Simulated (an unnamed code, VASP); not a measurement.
# One calculation of Zr2H3, two programs

```
Zr H
1.0
     3.26976    0.00000    0.00000
    -1.63488    2.83170    0.00000
     0.00000    0.00000    5.63264
Zr H
2 3
Direct
  0.33333 0.66667 0.23700
  0.66667 0.33333 0.76300
  0.00000 0.00000 0.00000
  0.33333 0.66667 0.61000
  0.66667 0.33333 0.39000
```

Change from the starting cell: species swapped into the Al3Pd2 type (P-3m1, No. 164).

Alike in both runs: task relaxation of cell and atoms; functional PBE; k mesh 12 × 12 × 8; occupations gaussian, width 0.1 eV; no spin polarisation.

|  | VASP | unnamed code |
| --- | --- | --- |
| version | VASP 6.6.1 | unnamed code |
| potentials or method | VASP PAW PBE potentials, release 64 (Zr_sv, H) | scalar-relativistic, plane waves, PAW |
| plane-wave cutoff (eV) | 600 | 420 |
| valence electrons in the cell | 27 | 27 |

VASP gave:

- gap on the k mesh at the Fermi level, each at its own relaxed structure (eV): none
- relaxed volume (Å³/atom): 10.43
- relaxed length of the cell vector where the two differ most in proportion (Å): 5.706

**Question.** Which values does the unnamed code return?

**Answer.** gap on the k mesh at the Fermi level, each at its own relaxed structure (eV): none; relaxed volume (Å³/atom): 10.43; relaxed length of the cell vector where the two differ most in proportion (Å): 5.705.

A gap of «none» marks a metal or a gap that the smearing closes.

How long it took:

- unnamed code: 44 s of wall time on 1 thread of an Intel Xeon Platinum 8488C (Sapphire Rapids), started by `dft run input.yaml --threads 1 --pin off --max-ram 2560MiB --backend cpu --events-out ev --progress --plain --runs-dir out`.

Each time is that of a single run on a host shared with other jobs, which can slow it. The unnamed code's time covers its whole relaxation, of 7 steps. The unnamed code was a development build. These times show the scale of the cost.
